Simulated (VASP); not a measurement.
# Ta (Fm-3m) in VASP: single point with PBEsol

Aim: the single point of Ta with PBEsol.

Program: VASP 6.6.1. These are calculated values, not measurements. Logs are shortened: lines on timing, memory, paths and dates and some standing lists are left out, and cuts for length are marked.

### 1 The cell of the first run

The structure is cubic, space group Fm-3m (No. 225). Conventional cell: a = 3.346 Å, b = 3.346 Å, c = 3.346 Å, α = 90.00°, β = 90.00°, γ = 90.00°. Ta (site symmetry m-3m) has 12 Ta at 2.37 Å within 3.1 Å.

This isn't the form of Ta at room conditions, which is bcc.

### 2 Single point, PBEsol

Input file INCAR:

```
PREC = Accurate
ENCUT = 500
EDIFF = 1E-6
ISMEAR = -1
SIGMA = 0.1
LREAL = False
LASPH = True
NELM = 120
ALGO = Normal
ISIF = 2
LWAVE = False
LCHARG = True
GGA = PS
LELF = True
LVHAR = True
NBANDS = 12
GGA_COMPAT = False
```

Input file KPOINTS:

```
Automatic mesh
0
Gamma
  20 20 20
```

Input file POSCAR:

```
Ta
1.0
    0.0000000000      1.6732410812      1.6732410812
    1.6732410812      0.0000000000      1.6732410812
    1.6732410812      1.6732410812      0.0000000000
Ta
1
Direct
    0.0000000000      0.0000000000      0.0000000000
```

Potentials or basis: VASP PAW PBE potentials, release 64 (Ta_pv).

The run is started by

```
$ cat potpaw_PBE.64/Ta_pv/POTCAR > POTCAR
$ mpirun -np 1 vasp_std > vasp.out
```

OUTCAR:

```text
PREC = Accurate
   ENCUT = 500
   EDIFF = 1E-6
   ISMEAR = -1
   LREAL = False
   LASPH = True
   NELM = 120
   ISIF = 2
   GGA = PS

 ion  position               nearest neighbor table
   1  0.000  0.000  0.000-

  LATTYP: Found a face centered cubic cell.
 ALAT       =     3.3464821624

  Lattice vectors:

 A1 = (   0.0000000000,   1.6732410812,   1.6732410812)
 A2 = (   1.6732410812,   0.0000000000,   1.6732410812)
 A3 = (   1.6732410812,   1.6732410812,   0.0000000000)

Analysis of symmetry for initial positions (statically):
=====================================================================
 Subroutine PRICEL returns:
 Original cell was already a primitive cell.

 Routine SETGRP: Setting up the symmetry group for a
 face centered cubic supercell.

 Subroutine GETGRP returns: Found 48 space group operations
 (whereof 48 operations were pure point group operations)
 out of a pool of 48 trial point group operations.

The static configuration has the point symmetry O_h .

Analysis of symmetry for dynamics (positions and initial velocities):
=====================================================================
 Subroutine PRICEL returns:
 Original cell was already a primitive cell.

 Routine SETGRP: Setting up the symmetry group for a
 face centered cubic supercell.

 Subroutine GETGRP returns: Found 48 space group operations
 (whereof 48 operations were pure point group operations)
 out of a pool of 48 trial point group operations.

The dynamic configuration has the point symmetry O_h .

 Subroutine INISYM returns: Found 48 space group operations
 (whereof 48 operations are pure point group operations),
 and found     1 'primitive' translations

----------------------------------------------------------------------------------------

                                     Primitive cell

  volume of cell :       9.3693

  direct lattice vectors                    reciprocal lattice vectors
     0.000000000  1.673241081  1.673241081    -0.298821255  0.298821255  0.298821255
     1.673241081  0.000000000  1.673241081     0.298821255 -0.298821255  0.298821255
     1.673241081  1.673241081  0.000000000     0.298821255  0.298821255 -0.298821255

  length of vectors
     2.366320230  2.366320230  2.366320230     0.517573596  0.517573596  0.517573596

  position of ions in fractional coordinates (direct lattice)
     0.000000000  0.000000000  0.000000000

[... 81 lines left out ...]
   ISIF   =      2    stress and relaxation
   ISYM   =      2    0-nonsym 1-usesym 2-fastsym
   POTIM  = 0.5000    time-step for ionic-motion
   TEBEG  =    0.0;   TEEND  =   0.0 temperature during run
   PSTRESS=    0.0 pullay stress
   NELECT =      11.0000    total number of electrons
   NUPDOWN=      -1.0000    fix difference up-down
   EMIN   =  10.00;   EMAX   =-10.00  energy-range for DOS
   EFERMI =   0.00;   METHOD = LEGACY
   ISMEAR =    -1;   SIGMA  =   0.10  broadening in eV -4-tet -1-fermi 0-gaus
   EFERMI_NEDOS =   21; number of points for ismear=-14 and -15
   IALGO  =     38    algorithm
   IMIX   =      4    mixing-type and parameters
     AMIX     =   0.40;   BMIX     =  1.00
     AMIX_MAG =   1.60;   BMIX_MAG =  1.00
  volume/ion in A,a.u.               =       9.37        63.23
  Fermi-wavevector in a.u.,A,eV,Ry     =   1.727046  3.263643 40.581927  2.982687
  Thomas-Fermi vector in A             =   2.802243
   LORBIT       =      0    0 simple, 1 ext, 2 COOP (PROOUT), +10 PAW based schemes
   GGA     = PS    functional components
   LHFCALC =     F    Hartree Fock is set to
   AEXX    =    0.0000 exact exchange contribution
   IVDW    =     0    specifies the selected vdW correction
   LEPSILON=     F    determine dielectric tensor
   LRPA    =     F    only Hartree local field effects (RPA)
 non-spin polarized calculation
  energy-cutoff  :      500.00
  volume of cell :        9.37
 maximum number of plane-waves:       259
 NGX is ok and might be reduce to    18

 number of electron      10.9999999 magnetization

 Free energy of the ion-electron system (eV)
  ---------------------------------------------------
  ext. energy  EPLUGINS =         0.00000000
  ---------------------------------------------------
  free energy    TOTEN  =        -4.92562667 eV

  energy without entropy =       -4.89917991  energy(sigma->0) =       -4.91240329

 E-fermi :  12.8998     XC(G=0): -16.4585

 val. band max:       12.8960570467   @ k =   0.2500   0.1000   0.0500
 cond. band min:      12.9176902451   @ k =  -0.2500   0.1000   0.0000
 fundamental gap:      0.0216331984
 Fermi energy:        12.8998291971

 k-point     1 :       0.0000    0.0000    0.0000
  band No.  band energies     occupation
      1     -18.2114      2.00000
      2     -18.2114      2.00000
      3     -18.2114      2.00000
      4       3.2185      2.00000
      5      11.7847      1.99997
      6      11.7847      1.99997
      7      11.7847      1.99997
      8      19.0025      0.00000
      9      19.0025      0.00000
     10      27.2013      0.00000
     11      28.2210      0.00000
     12      36.3063      0.00000
[... 331 lines left out ...]
 k-point    24 :      -0.3500    0.0500    0.0000
  band No.  band energies     occupation
      1     -24.6358      2.00000
      2     -19.2502      2.00000
      3     -18.9409      2.00000
      4       4.9870      2.00000
      5      11.4743      2.00000
      6      11.7150      1.99999
      7      16.3244      0.00000
      8      21.1155      0.00000
      9      23.5507      0.00000
     10      27.3913      0.00000
     11      28.2489      0.00000
     12      41.3064      0.00000

 [... further k-points ...]

------------------------ aborting loop because EDIFF is reached ----------------------------------------

  FORCE on cell =-STRESS in cart. coord.  units (eV):
  Direction    XX          YY          ZZ          XY          YZ          ZX
  --------------------------------------------------------------------------------------
  -------------------------------------------------------------------------------------
  Total       26.5314025     26.5314025     26.5314025     -0.0000000     -0.0000000      0.0000000
  in kB     4536.9630158   4536.9630158   4536.9630158     -0.0000000     -0.0000000      0.0000000
  external PRESSURE =    4536.9630158 kB  Pullay stress =       0.0000000 kB

 VOLUME and BASIS-vectors are now :
 -----------------------------------------------------------------------------
  energy-cutoff  :      500.00
  volume of cell :        9.37
      direct lattice vectors                 reciprocal lattice vectors
     0.000000000  1.673241081  1.673241081    -0.298821255  0.298821255  0.298821255
     1.673241081  0.000000000  1.673241081     0.298821255 -0.298821255  0.298821255
     1.673241081  1.673241081  0.000000000     0.298821255  0.298821255 -0.298821255

 POSITION                                       TOTAL-FORCE (eV/Angst)
 -----------------------------------------------------------------------------------
      0.00000      0.00000      0.00000         0.000000      0.000000      0.000000
 -----------------------------------------------------------------------------------
    total drift:                               -0.000000      0.000000     -0.000000

  FREE ENERGIE OF THE ION-ELECTRON SYSTEM (eV)
  ---------------------------------------------------
  free  energy   TOTEN  =        -4.9256266728 eV

  energy  without entropy=       -4.8991799112  energy(sigma->0) =       -4.91240329
```

It took 19 s on 1 thread of Intel Xeon (Emerald Rapids), shared host; peak memory 0.14 GiB.

What came out:

```
Free energy            : -4.9256 eV
Pressure               : 453.7 GPa
Band gap on the k mesh : zero (an odd number of electrons rules out a gap without spin polarisation)
```

Caveat: the cell stands under pressure; the PAW data sets were made with another functional, which shifts forces and pressure a little; spin-orbit coupling is left out, which moves the levels of the heavy elements.

The gap in the log of VASP goes by the Fermi energy; the results here count the filled bands.